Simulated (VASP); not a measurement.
# Bi (R-3m) in VASP: further runs

Runs on Bi. Level: r2SCAN. Tasks: single point.

Program: VASP 6.6.1. These are calculated values, not measurements. Logs are shortened: lines on timing, memory, paths and dates and some standing lists are left out, and cuts for length are marked.

**1. The cell of the first run**

It takes space group R-3m (No. 166, trigonal). The conventional cell has a = 4.474 Å, b = 4.474 Å, c = 11.654 Å, α = 90.00°, β = 90.00°, γ = 120.00°. Within 4.0 Å of Bi (site symmetry 3m) lie 6 Bi at 3.02 to 3.47 Å.

**2. Single point, r2SCAN**

Input file POSCAR:

```
Bi
1.0
    2.2368543514      1.2914484619      3.8847772595
   -2.2368543514      1.2914484619      3.8847772595
    0.0000000000     -2.5828969239      3.8847772595
Bi
2
Direct
    0.7660000000      0.7660000000      0.7660000000
    0.2340000000      0.2340000000      0.2340000000
```

Input file INCAR.step1:

```
PREC = Accurate ; ENCUT = 520
ISMEAR = -1 ; SIGMA = 0.05
LREAL = F ; LASPH = T
NELM = 100 ; NBANDS = 22
GGA = PE ; ALGO = Normal
EDIFF = 1E-4 ; LWAVE = T
LCHARG = F
```

Input file INCAR.step2:

```
PREC = Accurate ; ENCUT = 520
EDIFF = 1E-7 ; ISMEAR = -1
SIGMA = 0.05 ; LREAL = F
LASPH = T ; NELM = 100
ALGO = Normal ; ISIF = 2
LWAVE = F ; LCHARG = F
METAGGA = R2SCAN ; LMIXTAU = T
NBANDS = 22 ; ISTART = 1
```

Input file KPOINTS:

```
regular mesh
0
Gamma
  7 7 7
```

Potentials or basis: VASP PAW PBE potentials, release 64 (Bi_d).

Command:

```bash
$ cat potpaw_PBE.64/Bi_d/POTCAR > POTCAR
$ cp INCAR.step1 INCAR
$ mpirun -np 1 vasp_std > vasp.out
$ cp INCAR.step2 INCAR
$ mpirun -np 1 vasp_std > vasp.out
```

OUTCAR:

```text
PREC = Accurate
   ENCUT = 520
   EDIFF = 1E-7
   ISMEAR = -1
   LREAL = F
   LASPH = T
   NELM = 100
   ISIF = 2
   METAGGA = R2SCAN
   ISTART = 1

 ion  position               nearest neighbor table
   1  0.766  0.766  0.766-   2 3.02   2 3.02   2 3.02   2 3.47   2 3.47   2 3.47
   2  0.234  0.234  0.234-   1 3.02   1 3.02   1 3.02   1 3.47   1 3.47   1 3.47

  LATTYP: Found a trigonal (rhomboedric) cell.
 ALAT       =     4.6650670815
 COS(alpha) =     0.5401781303

  Lattice vectors:

 A1 = (   2.2368543514,   1.2914484619,   3.8847772595)
 A2 = (  -2.2368543514,   1.2914484619,   3.8847772595)
 A3 = (   0.0000000000,  -2.5828969239,   3.8847772595)

Analysis of symmetry for initial positions (statically):
=====================================================================
 Subroutine PRICEL returns:
 Original cell was already a primitive cell.

 Routine SETGRP: Setting up the symmetry group for a
 trigonal (rhombohedral) supercell.

 Subroutine GETGRP returns: Found 12 space group operations
 (whereof 12 operations were pure point group operations)
 out of a pool of 12 trial point group operations.

The static configuration has the point symmetry D_3d.

Analysis of symmetry for dynamics (positions and initial velocities):
=====================================================================
 Subroutine PRICEL returns:
 Original cell was already a primitive cell.

 Routine SETGRP: Setting up the symmetry group for a
 trigonal (rhombohedral) supercell.

 Subroutine GETGRP returns: Found 12 space group operations
 (whereof 12 operations were pure point group operations)
 out of a pool of 12 trial point group operations.

The dynamic configuration has the point symmetry D_3d.

 Subroutine INISYM returns: Found 12 space group operations
 (whereof 12 operations are pure point group operations),
 and found     1 'primitive' translations

----------------------------------------------------------------------------------------

                                     Primitive cell

  volume of cell :      67.3337

  direct lattice vectors                    reciprocal lattice vectors
     2.236854351  1.291448462  3.884777259     0.223528188  0.129054060  0.085805005
    -2.236854351  1.291448462  3.884777259    -0.223528188  0.129054060  0.085805005
     0.000000000 -2.582896924  3.884777259     0.000000000 -0.258108119  0.085805005

  length of vectors
     4.665067082  4.665067082  4.665067082     0.271996875  0.271996875  0.271996875

  position of ions in fractional coordinates (direct lattice)
     0.766000000  0.766000000  0.766000000
     0.234000000  0.234000000  0.234000000

  ion indices of the primitive-cell ions
   primitive index   ion index
                 1           1
                 2           2

----------------------------------------------------------------------------------------

 KPOINTS: regular mesh

Automatic generation of k-mesh.
 Grid dimensions read from file:
 generate k-points for:    7    7    7

 Generating k-lattice:

  Cartesian coordinates                     Fractional coordinates (reciprocal lattice)
     0.031932598  0.018436294  0.012257858     0.142857143 -0.000000000  0.000000000
    -0.031932598  0.018436294  0.012257858    -0.000000000  0.142857143  0.000000000
     0.000000000 -0.036872588  0.012257858     0.000000000  0.000000000  0.142857143

  Length of vectors
     0.038856696  0.038856696  0.038856696

  Shift w.r.t. Gamma in fractional coordinates (k-lattice)
     0.000000000  0.000000000  0.000000000

 Subroutine IBZKPT returns following result:
 ===========================================

 Found     44 irreducible k-points:

 Following reciprocal coordinates:
            Coordinates               Weight
  0.000000  0.000000  0.000000      1.000000
  0.142857  0.000000 -0.000000      6.000000
  0.285714  0.000000 -0.000000      6.000000
  0.428571  0.000000 -0.000000      6.000000
  0.142857  0.142857 -0.000000      6.000000
  0.285714  0.142857 -0.000000     12.000000
[... 16 lines left out ...]
  0.285714  0.285714  0.142857      6.000000
  0.428571  0.285714  0.142857     12.000000
 [... further k-points ...]
   k-points           NKPTS =     44   k-points in BZ     NKDIM =     44   number of bands    NBANDS=     22
   number of dos      NEDOS =    301   number of ions     NIONS =      2
   total plane-waves  NPLWV =  46656
   dimension x,y,z NGX =    36 NGY =   36 NGZ =   36
   dimension x,y,z NGXF=    72 NGYF=   72 NGZF=   72
   ions per type =               2
   NGX,Y,Z   is equivalent  to a cutoff of  12.83, 12.83, 12.83 a.u.
   NGXF,Y,Z  is equivalent  to a cutoff of  25.66, 25.66, 25.66 a.u.
 SYSTEM =  unknown system
   PREC   = accura    normal or accurate (medium, high low for compatibility)
   ISTART =      1    job   : 0-new  1-cont  2-samecut
   ICHARG =      0    charge: 1-file 2-atom 10-const
   ISPIN  =      1    spin polarized calculation?
   LNONCOLLINEAR =      F non collinear calculations
   LSORBIT =      F    spin-orbit coupling
   LASPH  =      T    aspherical Exc in radial PAW
   ENCUT  =  520.0 eV  38.22 Ry    6.18 a.u.   8.67  8.67  8.67*2*pi/ulx,y,z
   NELM   =    100;   NELMIN=  2; NELMDL=  0     # of ELM steps
   EDIFF  = 0.1E-06   stopping-criterion for ELM
   LREAL  =      F    real-space projection
   EDIFFG = 0.1E-05   stopping-criterion for IOM
   NSW    =      0    number of steps for IOM
   IBRION =     -1    ionic relax: 0-MD 1-quasi-New 2-CG
   NFREE  =      0    steps in history (QN), initial steepest desc. (CG)
   ISIF   =      2    stress and relaxation
   ISYM   =      2    0-nonsym 1-usesym 2-fastsym
   POTIM  = 0.5000    time-step for ionic-motion
   TEBEG  =    0.0;   TEEND  =   0.0 temperature during run
   PSTRESS=    0.0 pullay stress
   NELECT =      30.0000    total number of electrons
   NUPDOWN=      -1.0000    fix difference up-down
   EMIN   =  10.00;   EMAX   =-10.00  energy-range for DOS
   EFERMI =   0.00;   METHOD = LEGACY
   ISMEAR =    -1;   SIGMA  =   0.05  broadening in eV -4-tet -1-fermi 0-gaus
   EFERMI_NEDOS =   21; number of points for ismear=-14 and -15
   IALGO  =     38    algorithm
   IMIX   =      4    mixing-type and parameters
     AMIX     =   0.40;   BMIX     =  1.00
     AMIX_MAG =   1.60;   BMIX_MAG =  1.00
  volume/ion in A,a.u.               =      33.67       227.19
  Fermi-wavevector in a.u.,A,eV,Ry     =   1.250368  2.362853 21.271624  1.563420
  Thomas-Fermi vector in A             =   2.384365
   LORBIT       =      0    0 simple, 1 ext, 2 COOP (PROOUT), +10 PAW based schemes
   METAGGA = R2SCAN    functional components
   LHFCALC =     F    Hartree Fock is set to
   AEXX    =    0.0000 exact exchange contribution
   IVDW    =     0    specifies the selected vdW correction
   LEPSILON=     F    determine dielectric tensor
   LRPA    =     F    only Hartree local field effects (RPA)
 non-spin polarized calculation
  energy-cutoff  :      520.00
  volume of cell :       67.33
 maximum number of plane-waves:      1827
   NGX = 17   NGY = 17   NGZ = 17

 number of electron      30.0000001 magnetization

 Free energy of the ion-electron system (eV)
  ---------------------------------------------------
  ext. energy  EPLUGINS =         0.00000000
  ---------------------------------------------------
  free energy    TOTEN  =      -116.96859948 eV

  energy without entropy =     -116.96790009  energy(sigma->0) =     -116.96824978

 E-fermi :   6.7779     XC(G=0): -10.4299

 val. band max:        6.6144295834   @ k =   0.4286   0.2857   0.2857
 cond. band min:       6.9306563231   @ k =   0.4286   0.0000  -0.0000
 fundamental gap:      0.3162267396
 Fermi energy:         6.7779137319

 k-point     1 :       0.0000    0.0000    0.0000
  band No.  band energies     occupation
      1     -16.9643      2.00000
      2     -16.9643      2.00000
      3     -16.7758      2.00000
      4     -16.7758      2.00000
      5     -16.7520      2.00000
      6     -16.5380      2.00000
[... 14 lines left out ...]
     21      12.9918      0.00000
     22      13.6122      0.00000

 k-point     2 :       0.1429    0.0000   -0.0000
  band No.  band energies     occupation
      1     -16.9461      2.00000
      2     -16.9412      2.00000
      3     -16.7675      2.00000
      4     -16.7613      2.00000
      5     -16.7394      2.00000
      6     -16.5508      2.00000
[... 14 lines left out ...]
     21      13.2305      0.00000
     22      15.1513      0.00000

 k-point     3 :       0.2857    0.0000   -0.0000
  band No.  band energies     occupation
      1     -16.8987      2.00000
      2     -16.8764      2.00000
      3     -16.7490      2.00000
      4     -16.7221      2.00000
      5     -16.7023      2.00000
      6     -16.5932      2.00000
[... 14 lines left out ...]
     21      14.2988      0.00000
     22      17.7199      0.00000

 k-point     4 :       0.4286    0.0000   -0.0000
  band No.  band energies     occupation
      1     -16.8495      2.00000
      2     -16.7864      2.00000
      3     -16.7328      2.00000
      4     -16.6796      2.00000
      5     -16.6720      2.00000
      6     -16.6309      2.00000
[... 14 lines left out ...]
     21      16.0749      0.00000
     22      16.7625      0.00000

 k-point     5 :       0.1429    0.1429   -0.0000
  band No.  band energies     occupation
      1     -16.9611      2.00000
      2     -16.9171      2.00000
      3     -16.7745      2.00000
      4     -16.7539      2.00000
      5     -16.7339      2.00000
      6     -16.5562      2.00000
[... 417 lines left out ...]
 k-point    22 :      -0.1429    0.1429    0.1429
  band No.  band energies     occupation
      1     -16.9398      2.00000
      2     -16.8510      2.00000
      3     -16.7699      2.00000
      4     -16.7160      2.00000
      5     -16.6978      2.00000
      6     -16.5983      2.00000
[... 14 lines left out ...]
     21      14.8413      0.00000
     22      16.2744      0.00000

 k-point    23 :       0.2857    0.2857    0.1429
  band No.  band energies     occupation
      1     -16.9418      2.00000
      2     -16.8729      2.00000
      3     -16.7673      2.00000
      4     -16.7366      2.00000
      5     -16.7175      2.00000
      6     -16.5704      2.00000
[... 14 lines left out ...]
     21      14.9590      0.00000
     22      15.7671      0.00000

 k-point    24 :       0.4286    0.2857    0.1429
  band No.  band energies     occupation
      1     -16.9214      2.00000
      2     -16.8301      2.00000
      3     -16.7559      2.00000
      4     -16.7178      2.00000
      5     -16.6932      2.00000
      6     -16.5940      2.00000
[... 14 lines left out ...]
     21      15.6850      0.00000
     22      16.4392      0.00000

 [... further k-points ...]

------------------------ aborting loop because EDIFF is reached ----------------------------------------

  FORCE on cell =-STRESS in cart. coord.  units (eV):
  Direction    XX          YY          ZZ          XY          YZ          ZX
  --------------------------------------------------------------------------------------
  -------------------------------------------------------------------------------------
  Total        1.5010845      1.5010845      1.4357054      0.0000000     -0.0000000      0.0000000
  in kB       35.7177067     35.7177067     34.1620372      0.0000000     -0.0000000      0.0000000
  external PRESSURE =      35.1991502 kB  Pullay stress =       0.0000000 kB

 VOLUME and BASIS-vectors are now :
 -----------------------------------------------------------------------------
  energy-cutoff  :      520.00
  volume of cell :       67.33
      direct lattice vectors                 reciprocal lattice vectors
     2.236854351  1.291448462  3.884777259     0.223528188  0.129054060  0.085805005
    -2.236854351  1.291448462  3.884777259    -0.223528188  0.129054060  0.085805005
     0.000000000 -2.582896924  3.884777259     0.000000000 -0.258108119  0.085805005

 POSITION                                       TOTAL-FORCE (eV/Angst)
 -----------------------------------------------------------------------------------
      0.00000     -0.00000      8.92722         0.000000      0.000000     -0.233022
      0.00000     -0.00000      2.72711         0.000000     -0.000000      0.233022
 -----------------------------------------------------------------------------------
    total drift:                               -0.000000      0.000000     -0.000000

  FREE ENERGIE OF THE ION-ELECTRON SYSTEM (eV)
  ---------------------------------------------------
  free  energy   TOTEN  =      -116.9685994781 eV

  energy  without entropy=     -116.9679000853  energy(sigma->0) =     -116.96824978
```

Run time: 5.9 min. Hardware: 1 thread of Intel Xeon 8259CL, shared host; peak memory 0.24 GiB.

What came out:

```yaml
Free_energy: -116.9686 eV
Pressure: 3.5 GPa
Largest_force: 0.233 eV/Å
```

Forces in eV/Å, atoms in the order of the input:
```
Bi   0.000  0.000 -0.233
Bi   0.000  0.000  0.233
```

Caveat: the cell stands under pressure; the PAW data sets were made with another functional, which shifts forces and pressure a little; spin-orbit coupling is left out, which moves the levels of the heavy elements.

**3. Single point, r2SCAN**

This run uses another cell than the first one, of 34.37 Å³/atom.

Input file POSCAR:

```
Bi
1.0
    2.2522814206      1.3003552845      3.9115696734
   -2.2522814206      1.3003552845      3.9115696734
    0.0000000000     -2.6007105690      3.9115696734
Bi
2
Direct
    0.7660000000      0.7660000000      0.7660000000
    0.2340000000      0.2340000000      0.2340000000
```

Input file INCAR.step1:

```
SYSTEM = Bi
ALGO = Normal ; EDIFF = 1E-4
ENCUT = 520 ; GGA = PE
ISMEAR = -1 ; LASPH = .TRUE.
LCHARG = .FALSE. ; LREAL = .FALSE.
LWAVE = .TRUE. ; NBANDS = 22
NELM = 60 ; PREC = Accurate
SIGMA = 0.05
```

Input file INCAR.step2:

```
SYSTEM = Bi
ALGO = Normal ; EDIFF = 1E-7
ENCUT = 520 ; ISIF = 2
ISMEAR = -1 ; ISTART = 1
LASPH = .TRUE. ; LCHARG = .FALSE.
LMIXTAU = .TRUE. ; LREAL = .FALSE.
LWAVE = .FALSE. ; METAGGA = R2SCAN
NBANDS = 22 ; NELM = 60
PREC = Accurate ; SIGMA = 0.05
```

Input file KPOINTS:

```
k-points
0
G
  7 7 7
  0 0 0
```

Potentials or basis: VASP PAW PBE potentials, release 64 (Bi_d).

Command:

```bash
$ cat potpaw_PBE.64/Bi_d/POTCAR > POTCAR
$ cp INCAR.step1 INCAR
$ mpirun -np 1 vasp_std > vasp.out
$ cp INCAR.step2 INCAR
$ mpirun -np 1 vasp_std > vasp.out
```

Wall time 5.5 min (1 thread of Intel Xeon 8259CL, shared host); peak memory 0.24 GiB.

Results (log left out):

| Quantity | Value |
| --- | --- |
| Free energy | -116.9945 eV |
| Pressure | 2.3 GPa |
| Largest force | 0.127 eV/Å |

Forces on the atoms (eV/Å):
```
Bi   0.000  0.000 -0.127
Bi   0.000  0.000  0.127
```

Levels at points of the mesh, in eV from the Fermi level:
```
           k point  band 13  band 14  band 15  band 16  band 17  band 18
(0.00, 0.00, 0.00)    -1.66    -1.41    -1.41     2.64     3.15     3.15
```

Caveat: the PAW data sets were made with another functional, which shifts forces and pressure a little; spin-orbit coupling is left out, which moves the levels of the heavy elements.
